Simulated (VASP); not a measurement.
# SiC3 (Pm-3m) in VASP: notebook

SiC3 is run at these levels: PBE; tasks: single point, relaxation of cell and atoms.

Program: VASP 6.6.1. These are calculated values, not measurements. Logs are shortened: lines on timing, memory, paths and dates and some standing lists are left out, and cuts for length are marked.

## (1) The cell of the first run

The structure is cubic, space group Pm-3m (No. 221). The conventional cell has a = 3.185 Å, b = 3.185 Å, c = 3.185 Å, α = 90.00°, β = 90.00°, γ = 90.00°. Si (site symmetry m-3m) has 12 C at 2.25 Å within 3.0 Å. C (site symmetry 4/mmm) has 4 Si at 2.25 Å and 8 C at 2.25 Å within 3.0 Å.

## (2) Single point, PBE

Input file INCAR:

```
ALGO = Normal
EDIFF = 1E-6
ENCUT = 600
GGA = PE
GGA_COMPAT = False
ISIF = 2
ISMEAR = 0
LASPH = True
LCHARG = True
LELF = True
LREAL = False
LVHAR = True
LWAVE = False
NBANDS = 16
NELM = 120
PREC = Accurate
SIGMA = 0.1
```

Input file KPOINTS:

```
k-points
0
Gamma
  4 4 4
```

Input file POSCAR:

```
SiC3
1.0
    3.1853029468      0.0000000000      0.0000000000
    0.0000000000      3.1853029468      0.0000000000
    0.0000000000      0.0000000000      3.1853029468
Si C
1 3
Direct
    0.5000000000      0.5000000000      0.5000000000
    0.0000000000      0.0000000000      0.5000000000
    0.5000000000      0.0000000000      0.0000000000
    0.0000000000      0.5000000000      0.0000000000
```

Potentials or basis: VASP PAW PBE potentials, release 64 (Si, C).

The run is started by

```console
> cat potpaw_PBE.64/Si/POTCAR potpaw_PBE.64/C/POTCAR > POTCAR
> mpirun -np 1 vasp_std > vasp.out
```

OUTCAR:

```text
EDIFF = 1E-6
   ENCUT = 600
   GGA = PE
   ISIF = 2
   ISMEAR = 0
   LASPH = True
   LREAL = False
   NELM = 120
   PREC = Accurate

 ion  position               nearest neighbor table
   1  0.500  0.500  0.500-   2 2.25   3 2.25   4 2.25   3 2.25   4 2.25   2 2.25   3 2.25   3 2.25
                             2 2.25   4 2.25   4 2.25   2 2.25
   2  0.000  0.000  0.500-   1 2.25   1 2.25   1 2.25   1 2.25
   3  0.500  0.000  0.000-   1 2.25   1 2.25   1 2.25   1 2.25
   4  0.000  0.500  0.000-   1 2.25   1 2.25   1 2.25   1 2.25

  LATTYP: Found a simple cubic cell.
 ALAT       =     3.1853029468

  Lattice vectors:

 A1 = (   3.1853029468,   0.0000000000,   0.0000000000)
 A2 = (   0.0000000000,   3.1853029468,   0.0000000000)
 A3 = (   0.0000000000,   0.0000000000,   3.1853029468)

Analysis of symmetry for initial positions (statically):
=====================================================================
 Subroutine PRICEL returns:
 Original cell was already a primitive cell.

 Routine SETGRP: Setting up the symmetry group for a
 simple cubic supercell.

 Subroutine GETGRP returns: Found 48 space group operations
 (whereof 48 operations were pure point group operations)
 out of a pool of 48 trial point group operations.

The static configuration has the point symmetry O_h .

Analysis of symmetry for dynamics (positions and initial velocities):
=====================================================================
 Subroutine PRICEL returns:
 Original cell was already a primitive cell.

 Routine SETGRP: Setting up the symmetry group for a
 simple cubic supercell.

 Subroutine GETGRP returns: Found 48 space group operations
 (whereof 48 operations were pure point group operations)
 out of a pool of 48 trial point group operations.

The dynamic configuration has the point symmetry O_h .

 Subroutine INISYM returns: Found 48 space group operations
 (whereof 48 operations are pure point group operations),
 and found     1 'primitive' translations

----------------------------------------------------------------------------------------

                                     Primitive cell

  volume of cell :      32.3186

  direct lattice vectors                    reciprocal lattice vectors
     3.185302947  0.000000000  0.000000000     0.313941881  0.000000000  0.000000000
     0.000000000  3.185302947  0.000000000     0.000000000  0.313941881  0.000000000
     0.000000000  0.000000000  3.185302947     0.000000000  0.000000000  0.313941881

  length of vectors
     3.185302947  3.185302947  3.185302947     0.313941881  0.313941881  0.313941881

  position of ions in fractional coordinates (direct lattice)
     0.500000000  0.500000000  0.500000000
     0.000000000  0.000000000  0.500000000
     0.500000000  0.000000000  0.000000000
     0.000000000  0.500000000  0.000000000

  ion indices of the primitive-cell ions
   primitive index   ion index
                 1           1
                 2           2
                 3           3
                 4           4

----------------------------------------------------------------------------------------

 KPOINTS: k-points

Automatic generation of k-mesh.
 Grid dimensions read from file:
 generate k-points for:    4    4    4

 Generating k-lattice:

  Cartesian coordinates                     Fractional coordinates (reciprocal lattice)
     0.078485470  0.000000000  0.000000000     0.250000000  0.000000000  0.000000000
     0.000000000  0.078485470  0.000000000     0.000000000  0.250000000  0.000000000
     0.000000000  0.000000000  0.078485470     0.000000000  0.000000000  0.250000000

  Length of vectors
     0.078485470  0.078485470  0.078485470

  Shift w.r.t. Gamma in fractional coordinates (k-lattice)
     0.000000000  0.000000000  0.000000000

 Subroutine IBZKPT returns following result:
 ===========================================

 Found     10 irreducible k-points:

 Following reciprocal coordinates:
            Coordinates               Weight
  0.000000  0.000000  0.000000      1.000000
  0.250000  0.000000  0.000000      6.000000
  0.500000  0.000000  0.000000      3.000000
  0.250000  0.250000  0.000000     12.000000
  0.500000  0.250000  0.000000     12.000000
  0.500000  0.500000  0.000000      3.000000
  0.250000  0.250000  0.250000      8.000000
  0.500000  0.250000  0.250000     12.000000
  0.500000  0.500000  0.250000      6.000000
  0.500000  0.500000  0.500000      1.000000
   k-points           NKPTS =     10   k-points in BZ     NKDIM =     10   number of bands    NBANDS=     16
   number of dos      NEDOS =    301   number of ions     NIONS =      4
   total plane-waves  NPLWV =  21952
   dimension x,y,z NGX =    28 NGY =   28 NGZ =   28
   dimension x,y,z NGXF=    56 NGYF=   56 NGZF=   56
   ions per type =               1   3
   NGX,Y,Z   is equivalent  to a cutoff of  14.61, 14.61, 14.61 a.u.
   NGXF,Y,Z  is equivalent  to a cutoff of  29.23, 29.23, 29.23 a.u.
 SYSTEM =  unknown system
   PREC   = accura    normal or accurate (medium, high low for compatibility)
   ISTART =      0    job   : 0-new  1-cont  2-samecut
   ICHARG =      2    charge: 1-file 2-atom 10-const
   ISPIN  =      1    spin polarized calculation?
   LNONCOLLINEAR =      F non collinear calculations
   LSORBIT =      F    spin-orbit coupling
   LASPH  =      T    aspherical Exc in radial PAW
   ENCUT  =  600.0 eV  44.10 Ry    6.64 a.u.   6.36  6.36  6.36*2*pi/ulx,y,z
   NELM   =    120;   NELMIN=  2; NELMDL= -5     # of ELM steps
   EDIFF  = 0.1E-05   stopping-criterion for ELM
   LREAL  =      F    real-space projection
   EDIFFG = 0.1E-04   stopping-criterion for IOM
   NSW    =      0    number of steps for IOM
   IBRION =     -1    ionic relax: 0-MD 1-quasi-New 2-CG
   NFREE  =      0    steps in history (QN), initial steepest desc. (CG)
   ISIF   =      2    stress and relaxation
   ISYM   =      2    0-nonsym 1-usesym 2-fastsym
   POTIM  = 0.5000    time-step for ionic-motion
   TEBEG  =    0.0;   TEEND  =   0.0 temperature during run
   PSTRESS=    0.0 pullay stress
   NELECT =      16.0000    total number of electrons
   NUPDOWN=      -1.0000    fix difference up-down
   EMIN   =  10.00;   EMAX   =-10.00  energy-range for DOS
   EFERMI =   0.00;   METHOD = LEGACY
   ISMEAR =     0;   SIGMA  =   0.10  broadening in eV -4-tet -1-fermi 0-gaus
   EFERMI_NEDOS =   21; number of points for ismear=-14 and -15
   IALGO  =     38    algorithm
   IMIX   =      4    mixing-type and parameters
     AMIX     =   0.40;   BMIX     =  1.00
     AMIX_MAG =   1.60;   BMIX_MAG =  1.00
  volume/ion in A,a.u.               =       8.08        54.52
  Fermi-wavevector in a.u.,A,eV,Ry     =   1.295082  2.447351 22.820216  1.677239
  Thomas-Fermi vector in A             =   2.426625
   LORBIT       =      0    0 simple, 1 ext, 2 COOP (PROOUT), +10 PAW based schemes
   GGA     = PE    functional components
   LHFCALC =     F    Hartree Fock is set to
   AEXX    =    0.0000 exact exchange contribution
   IVDW    =     0    specifies the selected vdW correction
   LEPSILON=     F    determine dielectric tensor
   LRPA    =     F    only Hartree local field effects (RPA)
 non-spin polarized calculation
 Gauss-broadening in eV      SIGMA  =   0.10
  energy-cutoff  :      600.00
  volume of cell :       32.32
 maximum number of plane-waves:      1108
 NGX is ok and might be reduce to    28

 number of electron      16.0000000 magnetization

 Free energy of the ion-electron system (eV)
  ---------------------------------------------------
  ext. energy  EPLUGINS =         0.00000000
  ---------------------------------------------------
  free energy    TOTEN  =       -20.66228656 eV

  energy without entropy =      -20.64968468  energy(sigma->0) =      -20.65598562

 E-fermi :  10.0405     XC(G=0): -12.6010

 val. band max:       10.0335466189   @ k =   0.5000   0.0000   0.0000
 cond. band min:      10.0648121841   @ k =   0.5000   0.2500   0.2500
 fundamental gap:      0.0312655652
 Fermi energy:        10.0404577139

 k-point     1 :       0.0000    0.0000    0.0000
  band No.  band energies     occupation
      1      -8.4661      2.00000
      2       3.1921      2.00000
      3       3.1921      2.00000
      4       3.2659      2.00000
      5       3.2659      2.00000
      6       3.2659      2.00000
[... 8 lines left out ...]
     15      19.9600      0.00000
     16      21.3882      0.00000

 k-point     2 :       0.2500    0.0000    0.0000
  band No.  band energies     occupation
      1      -7.6670      2.00000
      2      -1.4646      2.00000
      3       3.7075      2.00000
      4       4.0284      2.00000
      5       4.0284      2.00000
      6       6.4118      2.00000
[... 8 lines left out ...]
     15      19.4667      0.00000
     16      19.4788      0.00000

 k-point     3 :       0.5000    0.0000    0.0000
  band No.  band energies     occupation
      1      -5.4932      2.00000
      2      -5.0798      2.00000
      3       4.5132      2.00000
      4       5.8200      2.00000
      5       5.8200      2.00000
      6       6.8333      2.00000
[... 8 lines left out ...]
     15      18.2617      0.00000
     16      18.2617      0.00000

 k-point     4 :       0.2500    0.2500    0.0000
  band No.  band energies     occupation
      1      -6.8734      2.00000
      2      -1.0853      2.00000
      3      -0.2670      2.00000
      4       4.7799      2.00000
      5       4.8518      2.00000
      6       6.3859      2.00000
[... 8 lines left out ...]
     15      17.2132      0.00000
     16      20.6181      0.00000
[... 58 lines left out ...]
 k-point     8 :       0.5000    0.2500    0.2500
  band No.  band energies     occupation
      1      -3.9743      2.00000
      2      -3.5219      2.00000
      3       1.1478      2.00000
      4       2.7402      2.00000
      5       2.9399      2.00000
      6       3.1459      2.00000
[... 8 lines left out ...]
     15      19.1640      0.00000
     16      19.9247      0.00000

 k-point     9 :       0.5000    0.5000    0.2500
  band No.  band energies     occupation
      1      -1.8423      2.00000
      2      -1.8423      2.00000
      3      -1.6645      2.00000
      4      -0.2019      2.00000
      5       4.1541      2.00000
      6       4.1541      2.00000
[... 8 lines left out ...]
     15      21.0393      0.00000
     16      21.0393      0.00000

 k-point    10 :       0.5000    0.5000    0.5000
  band No.  band energies     occupation
      1      -0.2019      2.00000
      2      -0.2019      2.00000
      3      -0.2019      2.00000
      4       1.1523      2.00000
      5       1.1523      2.00000
      6       1.1523      2.00000
[... 8 lines left out ...]
     15      22.2830      0.00000
     16      22.2830      0.00000

------------------------ aborting loop because EDIFF is reached ----------------------------------------

  FORCE on cell =-STRESS in cart. coord.  units (eV):
  Direction    XX          YY          ZZ          XY          YZ          ZX
  --------------------------------------------------------------------------------------
  -------------------------------------------------------------------------------------
  Total        0.0145735      0.0145735      0.0145735      0.0000000      0.0000000      0.0000000
  in kB        0.7224764      0.7224764      0.7224764      0.0000000      0.0000000      0.0000000
  external PRESSURE =       0.7224764 kB  Pullay stress =       0.0000000 kB

 VOLUME and BASIS-vectors are now :
 -----------------------------------------------------------------------------
  energy-cutoff  :      600.00
  volume of cell :       32.32
      direct lattice vectors                 reciprocal lattice vectors
     3.185302947  0.000000000  0.000000000     0.313941881  0.000000000  0.000000000
     0.000000000  3.185302947  0.000000000     0.000000000  0.313941881  0.000000000
     0.000000000  0.000000000  3.185302947     0.000000000  0.000000000  0.313941881

 POSITION                                       TOTAL-FORCE (eV/Angst)
 -----------------------------------------------------------------------------------
      1.59265      1.59265      1.59265         0.000000      0.000000      0.000000
      0.00000      0.00000      1.59265         0.000000      0.000000      0.000000
      1.59265      0.00000      0.00000         0.000000      0.000000      0.000000
      0.00000      1.59265      0.00000         0.000000      0.000000      0.000000
 -----------------------------------------------------------------------------------
    total drift:                               -0.000000     -0.000000     -0.000000

  FREE ENERGIE OF THE ION-ELECTRON SYSTEM (eV)
  ---------------------------------------------------
  free  energy   TOTEN  =       -20.6622865581 eV

  energy  without entropy=      -20.6496846824  energy(sigma->0) =      -20.65598562
```

Wall time 7.9 s (1 thread of Intel Xeon 8481C, shared host); peak memory 0.15 GiB.

What came out:

| Item | Value |
| --- | --- |
| Free energy | -20.6623 eV |
| Pressure | 0.1 GPa |
| Band gap on the k mesh | zero (bands 8 and 9 overlap by 3.35 eV) |

Caveat: the k points lie up to 0.49 Å⁻¹ apart, too coarse for converged energies and pressures of a metal.

## (3) Relaxation of cell and atoms, PBE

This run uses another cell than the first one, of 13.41 Å³/atom.

Input file INCAR:

```
  PREC = Accurate
  ENCUT = 600
  EDIFF = 1E-7
  ISMEAR = 0
  SIGMA = 0.1
  LREAL = F
  LASPH = T
  NELM = 120
  ALGO = Normal
  ISIF = 3
  LWAVE = F
  LCHARG = F
  GGA = PE
  IBRION = 2
  NSW = 90
  EDIFFG = -0.04
  GGA_COMPAT = F
  NELMIN = 4
```

Input file KPOINTS:

```
regular mesh
0
Gamma
  4 4 4
```

Input file POSCAR:

```
SiC3
1.0
    3.7713073200      0.0000000000      0.0000000000
    0.0000000000      3.7713073200      0.0000000000
    0.0000000000      0.0000000000      3.7713073200
Si C
1 3
Direct
    0.5000000000      0.5000000000      0.5000000000
    0.0000000000      0.0000000000      0.5000000000
    0.5000000000      0.0000000000      0.0000000000
    0.0000000000      0.5000000000      0.0000000000
```

Potentials or basis: VASP PAW PBE potentials, release 64 (Si, C).

The run is started by

```console
> cat potpaw_PBE.64/Si/POTCAR potpaw_PBE.64/C/POTCAR > POTCAR
> mpirun -np 1 vasp_std > vasp.out
```

It took 33 s on 1 thread of Intel Xeon 8481C, shared host; peak memory 0.16 GiB.

The run converged. Its results:

```yaml
Free_energy: -20.6815 eV
Relaxed_volume: 8.12 Å³/atom
Relaxed_cell: a = 3.190 Å, b = 3.190 Å, c = 3.190 Å, α = 90.00°, β = 90.00°, γ = 90.00°
Space_group_after_relaxing_to_0.1_Å: Pm-3m (No. 221)
Energy_gained_by_relaxing: 712.6 meV/atom
Ionic_steps: 4
Pressure_after_relaxing: -0.6 GPa
Band_gap_on_the_k_mesh: zero (bands 8 and 9 overlap by 3.37 eV)
```

The path:
| step | energy change (eV) | largest force (eV/Å) | pressure (GPa) | volume (Å³) |
| --- | --- | --- | --- | --- |
| 1 | 0.0000 | 0.0000 | -26.14 | 53.64 |
| 2 | -2.3850 | 0.0000 | -20.94 | 38.38 |
| 3 | -2.8444 | 0.0000 | 3.34 | 31.73 |
| 4 | -2.8504 | 0.0000 | -0.62 | 32.47 |

Final structure:
```xyz
4
Lattice="3.1901 0.0000 0.0000 0.0000 3.1901 0.0000 0.0000 0.0000 3.1901" Properties=species:S:1:pos:R:3 pbc="T T T"
Si    1.5951    1.5951    1.5951
C     0.0000    0.0000    1.5951
C     1.5951    0.0000    0.0000
C     0.0000    1.5951    0.0000
```

Levels at points of the mesh, in eV from the Fermi level:
| k point | band 6 | band 7 | band 8 | band 9 | band 10 | band 11 |
| --- | --- | --- | --- | --- | --- | --- |
| (0.00, 0.00, 0.00) | -6.74 | -1.42 | 1.21 | 1.21 | 1.21 | 3.63 |
| (0.50, 0.00, 0.00) | -3.19 | -3.19 | -2.24 | -2.16 | 0.00 | 3.66 |
| (0.50, 0.50, 0.00) | -1.77 | -1.12 | -0.74 | -0.74 | -0.73 | 2.68 |
| (0.50, 0.50, 0.50) | -8.84 | -8.25 | -5.58 | 5.04 | 5.04 | 5.04 |

Caveat: the k points lie up to 0.49 Å⁻¹ apart in the final cell, too coarse for converged energies and pressures of a metal; the volume moved by over 15 % at a fixed basis, so the end points are rough.

## (4) Single point, PBE, collinear spin

This run uses another cell than the first one, of 8.29 Å³/atom.

Input file INCAR:

```
ALGO = Normal ; EDIFF = 1E-6
ENCUT = 600 ; GGA = PE
GGA_COMPAT = False ; ISIF = 2
ISMEAR = 0 ; ISPIN = 2
LASPH = True ; LCHARG = False
LORBIT = 11 ; LREAL = False
LWAVE = False ; MAGMOM = 0 1 1 1
NBANDS = 20 ; NELM = 200
PREC = Accurate ; SIGMA = 0.1
```

Input file KPOINTS:

```
k-points
0
Gamma
  6 6 6
```

Input file POSCAR:

```
SiC3
1.0
    3.2123187414      0.0000000000      0.0000000000
    0.0000000000      3.2123187414      0.0000000000
    0.0000000000      0.0000000000      3.2123187414
Si C
1 3
Direct
    0.5000000000      0.5000000000      0.5000000000
    0.0000000000      0.0000000000      0.5000000000
    0.5000000000      0.0000000000      0.0000000000
    0.0000000000      0.5000000000      0.0000000000
```

The run is started by

```console
> cat potpaw_PBE.64/Si/POTCAR potpaw_PBE.64/C/POTCAR > POTCAR
> mpirun -np 1 vasp_std > vasp.out
```

Run time: 51 s. Hardware: 1 thread of Intel Xeon (Emerald Rapids), shared host; peak memory 0.17 GiB.

Results (log left out):

```
Free energy                                           : -20.4693 eV
Pressure                                              : 0.2 GPa
Band gap on the k mesh                                : zero (filled and empty bands overlap)
Net moment                                            : 0.00 μB per cell
Valence electrons inside the program's atomic spheres : Si 1.40; C 2.15
```

Levels at points of the mesh, in eV from the Fermi level:
Spin up:
```tsv
k point	band 5	band 6	band 7	band 8	band 9	band 10	band 11	band 12
(0.00, 0.00, 0.00)	-6.72	-6.72	-1.62	1.06	1.06	1.06	3.47	3.47
(0.50, 0.00, 0.00)	-4.19	-3.26	-3.26	-2.41	-2.31	-0.04	3.49	3.49
(0.50, 0.50, 0.00)	-1.84	-1.84	-1.22	-0.92	-0.92	-0.75	2.40	2.70
(0.50, 0.50, 0.50)	-8.82	-8.82	-8.11	-5.76	4.80	4.80	4.80	5.32
```
Spin down:
```csv
k point,band 6,band 7,band 8,band 9,band 10,band 11
"(0.00, 0.00, 0.00)",-6.72,-1.62,1.06,1.06,1.06,3.47
"(0.50, 0.00, 0.00)",-3.26,-3.26,-2.41,-2.31,-0.04,3.49
"(0.50, 0.50, 0.00)",-1.84,-1.22,-0.92,-0.92,-0.75,2.40
"(0.50, 0.50, 0.50)",-8.82,-8.11,-5.76,4.80,4.80,4.80
```

## (5) Overview

```tsv
task	spin	cell	k mesh	gap on the mesh (eV)	pressure (GPa)
single point	off	a = 3.185 Å, 4 atoms	4 × 4 × 4	none	0.1
relaxation of cell and atoms	off	relaxed from a = 3.771 Å, 4 atoms	4 × 4 × 4	none	-0.6
single point	collinear	a = 3.212 Å, 4 atoms	6 × 6 × 6	none	0.2
```

Alike in all rows: level PBE; potentials or basis VASP PAW PBE potentials, release 64 (Si, C); cutoff (eV) 600; smearing gaussian 0.1 eV.

Caveats: some runs use coarse meshes; the volume moved by over 15 % at a fixed basis, so the end points are rough (at least some runs).

Absolute energies hang on the potentials; compare differences alone.

The gap in the log of VASP goes by the Fermi energy; the results here count the filled bands.